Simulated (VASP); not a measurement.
# H14SO6 in VASP: further runs

H14SO6 is run at these levels: PBEsol; tasks: single point.

All numbers are computed with VASP 6.6.1; they aren't measurements. Logs are shortened: lines on timing, memory, paths and dates and some standing lists are left out, and cuts for length are marked.

### Step 1. The cell of the first run

The cell holds an amorphous packing of atoms, 21 atoms: a = 5.769 Å, b = 5.769 Å, c = 5.769 Å, α = 90.00°, β = 90.00°, γ = 90.00°.

### Step 2. Single point, PBEsol

INCAR

```
PREC = Accurate ; ENCUT = 520
EDIFF = 1E-6 ; ISMEAR = -1
SIGMA = 0.02 ; LREAL = Auto
LASPH = True ; NELM = 100
ALGO = Normal ; ISIF = 2
LWAVE = False ; LCHARG = True
GGA = PS ; LELF = True
LVHAR = True ; NBANDS = 44
```

KPOINTS

```
Automatic mesh
0
Gamma
  1 1 1
```

POSCAR

```
H14SO6
1.0
    5.7689980000      0.0000000000      0.0000000000
    0.0000000000      5.7689980000      0.0000000000
    0.0000000000      0.0000000000      5.7689980000
O H S
6 14 1
Direct
    0.8120820981      0.9050445155      0.6925292746
    0.5011615535      0.6049577414      0.4453633023
   -0.0145952555      0.4737564478      0.5687989491
    0.5118393177      0.2134339447      0.8093779890
    0.8205064380      0.8279774061      0.2240597067
    0.2314960068      0.0939851253      0.4290866455
    0.8835503150      0.9744499825      0.5522622819
    0.7319121969      0.7730285225      0.6249958832
    0.6351709604      0.6726644731      0.3420524673
    0.4060150480      0.5146474310      0.3396430368
    0.0815046218      0.6032936742      0.5884210742
    0.0735829688      0.3533022546      0.4929105540
    0.6316001496      0.1076963452      0.7616053949
    0.5646561153      0.3695962453      0.7745539173
    0.7478941750      0.9150809205      0.0915410267
    0.9661816489      0.7721444868      0.1535275277
    0.3335067892      0.0104524217      0.3317907200
    0.3169007859      0.1152366494      0.5808461019
    0.3830821228      0.9026524190      1.0203505011
    0.1173167333      0.8262613369      0.8259493243
    0.2756284540      0.7097246350      0.9570812817
```

Potentials or basis: VASP PAW PBE potentials, release 64 (O, H, S).

Started as:

```
cat potpaw_PBE.64/O/POTCAR potpaw_PBE.64/H/POTCAR potpaw_PBE.64/S/POTCAR > POTCAR
mpirun -np 1 vasp_gam > vasp.out
```

OUTCAR:

```text
PREC = Accurate
   ENCUT = 520
   EDIFF = 1E-6
   ISMEAR = -1
   LREAL = Auto
   LASPH = True
   NELM = 100
   ISIF = 2
   GGA = PS

 ion  position               nearest neighbor table
   1  0.812  0.905  0.693-   8 0.97   7 0.99
   2  0.501  0.605  0.445-  10 0.97   9 1.05
   3  0.985  0.474  0.569-  11 0.94  12 0.97
   4  0.512  0.213  0.809-  13 0.96  14 0.97
   5  0.821  0.828  0.224-  16 0.99  15 1.01
   6  0.231  0.094  0.429-  17 0.95  18 1.01
   7  0.884  0.974  0.552-   1 0.99
   8  0.732  0.773  0.625-   1 0.97
   9  0.635  0.673  0.342-   2 1.05
  10  0.406  0.515  0.340-   2 0.97
  11  0.082  0.603  0.588-   3 0.94
  12  0.074  0.353  0.493-   3 0.97
  13  0.632  0.108  0.762-   4 0.96
  14  0.565  0.370  0.775-   4 0.97
  15  0.748  0.915  0.092-   5 1.01
  16  0.966  0.772  0.154-   5 0.99
  17  0.334  0.010  0.332-   6 0.95
  18  0.317  0.115  0.581-   6 1.01
  19  0.383  0.903  0.020-  21 1.33
  20  0.117  0.826  0.826-  21 1.36
  21  0.276  0.710  0.957-  19 1.33  20 1.36

  LATTYP: Found a simple cubic cell.
 ALAT       =     5.7689980000

  Lattice vectors:

 A1 = (   5.7689980000,   0.0000000000,   0.0000000000)
 A2 = (   0.0000000000,   5.7689980000,   0.0000000000)
 A3 = (   0.0000000000,   0.0000000000,   5.7689980000)

Analysis of symmetry for initial positions (statically):
=====================================================================
 Subroutine PRICEL returns:
 Original cell was already a primitive cell.

 Routine SETGRP: Setting up the symmetry group for a
 simple cubic supercell.

 Subroutine GETGRP returns: Found  1 space group operations
 (whereof  1 operations were pure point group operations)
 out of a pool of 48 trial point group operations.

The static configuration has the point symmetry C_1 .

Analysis of symmetry for dynamics (positions and initial velocities):
=====================================================================
 Subroutine PRICEL returns:
 Original cell was already a primitive cell.

 Routine SETGRP: Setting up the symmetry group for a
 simple cubic supercell.

 Subroutine GETGRP returns: Found  1 space group operations
 (whereof  1 operations were pure point group operations)
 out of a pool of 48 trial point group operations.

The dynamic configuration has the point symmetry C_1 .

 Subroutine INISYM returns: Found  1 space group operations
 (whereof  1 operations are pure point group operations),
 and found     1 'primitive' translations

----------------------------------------------------------------------------------------

                                     Primitive cell

  volume of cell :     192.0000

  direct lattice vectors                    reciprocal lattice vectors
     5.768998000  0.000000000  0.000000000     0.173340327  0.000000000  0.000000000
     0.000000000  5.768998000  0.000000000     0.000000000  0.173340327  0.000000000
     0.000000000  0.000000000  5.768998000     0.000000000  0.000000000  0.173340327

  length of vectors
     5.768998000  5.768998000  5.768998000     0.173340327  0.173340327  0.173340327

  position of ions in fractional coordinates (direct lattice)
     0.812082098  0.905044516  0.692529275
     0.501161553  0.604957741  0.445363302
     0.985404745  0.473756448  0.568798949
     0.511839318  0.213433945  0.809377989
     0.820506438  0.827977406  0.224059707
     0.231496007  0.093985125  0.429086645
[... 13 lines left out ...]
     0.117316733  0.826261337  0.825949324
     0.275628454  0.709724635  0.957081282

  ion indices of the primitive-cell ions
   primitive index   ion index
                 1           1
                 2           2
                 3           3
                 4           4
                 5           5
                 6           6
[... 13 lines left out ...]
                20          20
                21          21

----------------------------------------------------------------------------------------

 KPOINTS: Automatic mesh

Automatic generation of k-mesh.
 Grid dimensions read from file:
 generate k-points for:    1    1    1

 Generating k-lattice:

  Cartesian coordinates                     Fractional coordinates (reciprocal lattice)
     0.173340327  0.000000000  0.000000000     1.000000000  0.000000000  0.000000000
     0.000000000  0.173340327  0.000000000     0.000000000  1.000000000  0.000000000
     0.000000000  0.000000000  0.173340327     0.000000000  0.000000000  1.000000000

  Length of vectors
     0.173340327  0.173340327  0.173340327

  Shift w.r.t. Gamma in fractional coordinates (k-lattice)
     0.000000000  0.000000000  0.000000000

 Subroutine IBZKPT returns following result:
 ===========================================

 Found      1 irreducible k-points:

 Following reciprocal coordinates:
            Coordinates               Weight
  0.000000  0.000000  0.000000      1.000000
   k-points           NKPTS =      1   k-points in BZ     NKDIM =      1   number of bands    NBANDS=     44
   number of dos      NEDOS =    301   number of ions     NIONS =     21
   total plane-waves  NPLWV = 110592
   dimension x,y,z NGX =    48 NGY =   48 NGZ =   48
   dimension x,y,z NGXF=    96 NGYF=   96 NGZF=   96
   ions per type =               6  14   1
   NGX,Y,Z   is equivalent  to a cutoff of  13.83, 13.83, 13.83 a.u.
   NGXF,Y,Z  is equivalent  to a cutoff of  27.66, 27.66, 27.66 a.u.
 SYSTEM =  unknown system
   PREC   = accura    normal or accurate (medium, high low for compatibility)
   ISTART =      0    job   : 0-new  1-cont  2-samecut
   ICHARG =      2    charge: 1-file 2-atom 10-const
   ISPIN  =      1    spin polarized calculation?
   LNONCOLLINEAR =      F non collinear calculations
   LSORBIT =      F    spin-orbit coupling
   LASPH  =      T    aspherical Exc in radial PAW
   ENCUT  =  520.0 eV  38.22 Ry    6.18 a.u.  10.73 10.73 10.73*2*pi/ulx,y,z
   NELM   =    100;   NELMIN=  2; NELMDL= -5     # of ELM steps
   EDIFF  = 0.1E-05   stopping-criterion for ELM
   LREAL  =      T    real-space projection
   EDIFFG = 0.1E-04   stopping-criterion for IOM
   NSW    =      0    number of steps for IOM
   IBRION =     -1    ionic relax: 0-MD 1-quasi-New 2-CG
   NFREE  =      0    steps in history (QN), initial steepest desc. (CG)
   ISIF   =      2    stress and relaxation
   ISYM   =      2    0-nonsym 1-usesym 2-fastsym
   POTIM  = 0.5000    time-step for ionic-motion
   TEBEG  =    0.0;   TEEND  =   0.0 temperature during run
   PSTRESS=    0.0 pullay stress
   NELECT =      56.0000    total number of electrons
   NUPDOWN=      -1.0000    fix difference up-down
   EMIN   =  10.00;   EMAX   =-10.00  energy-range for DOS
   EFERMI =   0.00;   METHOD = LEGACY
   ISMEAR =    -1;   SIGMA  =   0.02  broadening in eV -4-tet -1-fermi 0-gaus
   EFERMI_NEDOS =   21; number of points for ismear=-14 and -15
   IALGO  =     38    algorithm
   IMIX   =      4    mixing-type and parameters
     AMIX     =   0.40;   BMIX     =  1.00
     AMIX_MAG =   1.60;   BMIX_MAG =  1.00
  volume/ion in A,a.u.               =       9.14        61.70
  Fermi-wavevector in a.u.,A,eV,Ry     =   1.085685  2.051647 16.037345  1.178712
  Thomas-Fermi vector in A             =   2.221804
   LORBIT       =      0    0 simple, 1 ext, 2 COOP (PROOUT), +10 PAW based schemes
   GGA     = PS    functional components
   LHFCALC =     F    Hartree Fock is set to
   AEXX    =    0.0000 exact exchange contribution
   IVDW    =     0    specifies the selected vdW correction
   LEPSILON=     F    determine dielectric tensor
   LRPA    =     F    only Hartree local field effects (RPA)
 non-spin polarized calculation
  energy-cutoff  :      520.00
  volume of cell :      192.00
 maximum number of plane-waves:      2593
 NGX is ok and might be reduce to    42
   NGX = 21   NGY = 21   NGZ = 21

 number of electron      55.9999998 magnetization

 Free energy of the ion-electron system (eV)
  ---------------------------------------------------
  ext. energy  EPLUGINS =         0.00000000
  ---------------------------------------------------
  free energy    TOTEN  =       -98.79342161 eV

  energy without entropy =      -98.79342161  energy(sigma->0) =      -98.79342161

 E-fermi :  -1.6337     XC(G=0):  -7.6444

 val. band max:       -2.1516517159   @ k =   0.0000   0.0000   0.0000
 cond. band min:       2.0968924455   @ k =   0.0000   0.0000   0.0000
 fundamental gap:      4.2485441614
 Fermi energy:        -1.6337392525

 k-point     1 :       0.0000    0.0000    0.0000
  band No.  band energies     occupation
      1     -21.9582      2.00000
      2     -21.4181      2.00000
      3     -21.1765      2.00000
      4     -20.7882      2.00000
      5     -20.6418      2.00000
      6     -20.1691      2.00000
[... 32 lines left out ...]
     39       7.8072      0.00000
     40       8.2432      0.00000
 [bands above 40 left out]

------------------------ aborting loop because EDIFF is reached ----------------------------------------

  FORCE on cell =-STRESS in cart. coord.  units (eV):
  Direction    XX          YY          ZZ          XY          YZ          ZX
  --------------------------------------------------------------------------------------
  -------------------------------------------------------------------------------------
  Total        3.4918999      4.9965388      2.2194182     -1.2787333      2.9248535     -1.0290011
  in kB       29.1387694     41.6944914     18.5203235    -10.6706137     24.4069513     -8.5866794
  external PRESSURE =      29.7845281 kB  Pullay stress =       0.0000000 kB

 VOLUME and BASIS-vectors are now :
 -----------------------------------------------------------------------------
  energy-cutoff  :      520.00
  volume of cell :      192.00
      direct lattice vectors                 reciprocal lattice vectors
     5.768998000  0.000000000  0.000000000     0.173340327  0.000000000  0.000000000
     0.000000000  5.768998000  0.000000000     0.000000000  0.173340327  0.000000000
     0.000000000  0.000000000  5.768998000     0.000000000  0.000000000  0.173340327

 POSITION                                       TOTAL-FORCE (eV/Angst)
 -----------------------------------------------------------------------------------
      4.68490      5.22120      3.99520         0.600772      0.762675     -0.364309
      2.89120      3.49000      2.56930         1.000465      0.713429     -0.805300
      5.68480      2.73310      3.28140        -1.822869     -1.131525      0.256285
      2.95280      1.23130      4.66930        -1.728979      0.660772      0.705967
      4.73350      4.77660      1.29260        -0.991581      0.919697     -1.286934
      1.33550      0.54220      2.47540        -0.956152      1.065809      1.803578
[... 13 lines left out ...]
      0.67680      4.76670      4.76490        -0.010188      0.097685     -0.071196
      1.59010      4.09440      5.52140        -0.280870     -0.784336      0.048201
 -----------------------------------------------------------------------------------
    total drift:                               -0.002842      0.000368      0.006985

  FREE ENERGIE OF THE ION-ELECTRON SYSTEM (eV)
  ---------------------------------------------------
  free  energy   TOTEN  =       -98.7934216054 eV

  energy  without entropy=      -98.7934216054  energy(sigma->0) =      -98.79342161
```

Run time: 18 s. Hardware: 1 thread of Intel Xeon Platinum 8488C (Sapphire Rapids), shared host; peak memory 0.31 GiB.

What came out:

| Property | Result |
| --- | --- |
| Free energy | -98.7934 eV |
| Pressure | 3.0 GPa |
| Largest force | 2.303 eV/Å |
| Band gap on the k mesh | 4.25 eV |

Forces on the atoms (eV/Å):
```
O    0.601  0.763 -0.364
O    1.000  0.713 -0.805
O   -1.823 -1.132  0.256
O   -1.729  0.661  0.706
O   -0.992  0.920 -1.287
O   -0.956  1.066  1.804
H    0.154 -0.043  0.324
H   -0.436 -0.664  0.120
H   -0.976 -0.756  0.570
H    0.015 -0.213 -0.006
H    1.446  1.405  0.060
H    0.551 -0.561 -0.448
H    1.291 -0.970 -0.490
H    0.007  0.265 -0.311
H    0.577 -0.484  1.024
H    0.431 -0.309  0.141
H    0.843 -0.952 -0.847
H    0.082  0.143 -0.435
H    0.205  0.834  0.012
H   -0.010  0.098 -0.071
S   -0.281 -0.784  0.048
```

Levels at points of the mesh, in eV from the valence-band top:
```
           k point  band 24  band 25  band 26  band 27  band 28  band 29  band 30  band 31  band 32  band 33
(0.00, 0.00, 0.00)    -1.23    -0.92    -0.66    -0.47     0.00     4.25     5.88     7.32     7.76     7.92
```

Caveat: the k points lie up to 1.09 Å⁻¹ apart; the PAW data sets were made with another functional, which shifts forces and pressure a little.

### Step 3. Single point, PBEsol

INCAR

```
ALGO = Normal
EDIFF = 1E-6
ENCUT = 520
GGA = PS
ISIF = 2
ISMEAR = -1
LASPH = T
LCHARG = F
LREAL = Auto
LWAVE = F
NBANDS = 44
NELM = 80
PREC = Accurate
SIGMA = 0.02
```

KPOINTS

```
k-points
0
Gamma
  1 1 1
```

POSCAR

```
H14SO6
1.0
    5.7689980000      0.0000000000      0.0000000000
    0.0000000000      5.7689980000      0.0000000000
    0.0000000000      0.0000000000      5.7689980000
O H S
6 14 1
Direct
    0.8284800931      0.9020283938      0.6827008780
    0.4778126115      0.5484487947      0.3846075176
   -0.0278037885      0.4854569199      0.5175248804
    0.4985614486      0.2231063349      0.7577572396
    0.7976601829      0.8142661863      0.1620732058
    0.2050442729      0.0913850204      0.4243024525
    0.9748486652      0.9604960861      0.6156875076
    0.8216678182      0.7516209921      0.5965680695
    0.5965507355      0.6462820753      0.3168141157
    0.4502168314      0.4296586686      0.2705149144
    0.1286358567      0.5437166038      0.4906917978
    0.0011093781      0.3245797624      0.4738431180
    0.6301960930      0.1271797979      0.7088926015
    0.4993241461      0.3611545714      0.6464380816
    0.7422952825      0.8431793528      0.0042641720
    0.9556598910      0.7839142950      0.1416190472
    0.2529035371     -0.0578436671      0.3304559995
    0.3435431942      0.1146126242      0.5443406290
    0.2995320851      0.9044378244      0.8509449995
    0.0618478287      0.6935693165      0.8362630738
    0.2716936286      0.6931532998      0.9589186892
```

Potentials or basis: VASP PAW PBE potentials, release 64 (O, H, S).

Started as:

```
cat potpaw_PBE.64/O/POTCAR potpaw_PBE.64/H/POTCAR potpaw_PBE.64/S/POTCAR > POTCAR
mpirun -np 1 vasp_gam > vasp.out
```

Run time: 16 s. Hardware: 1 thread of Intel Xeon Platinum 8488C (Sapphire Rapids), shared host; peak memory 0.31 GiB.

Results (log left out):

```yaml
Free_energy: -98.9511 eV
Pressure: 1.2 GPa
Largest_force: 3.317 eV/Å
Band_gap_on_the_k_mesh: 4.26 eV
```

Forces on the atoms (eV/Å):
```
O    0.085 -0.548 -0.305
O   -0.958 -0.504  1.276
O    0.147  0.234  0.060
O   -0.702  0.931 -1.166
O   -3.245  0.469  0.498
O    1.854 -2.281 -0.099
H    0.238  0.687 -0.161
H   -0.394  0.092  0.281
H    1.143  0.693 -0.610
H   -0.094 -0.468 -0.464
H    0.396  0.414  0.047
H   -0.264 -0.562 -0.180
H    0.664 -0.479  0.053
H    0.235 -0.465  0.801
H    0.145  0.156  0.016
H    2.478 -0.579 -0.120
H   -0.689  2.022  0.943
H   -1.353 -0.033 -0.620
H    0.373 -0.219  0.400
H    0.688 -0.429  0.478
S   -0.746  0.869 -1.130
```

Stress tensor (GPa, compression positive):
```
 3.28  0.51  0.24
 0.51 -0.61 -0.39
 0.24 -0.39  0.88
```

Levels at points of the mesh, in eV from the valence-band top:
```
           k point  band 26  band 27  band 28  band 29  band 30  band 31
(0.00, 0.00, 0.00)    -0.91    -0.81     0.00     4.26     5.45     7.02
```

Caveat: the k points lie up to 1.09 Å⁻¹ apart; the PAW data sets were made with another functional, which shifts forces and pressure a little.
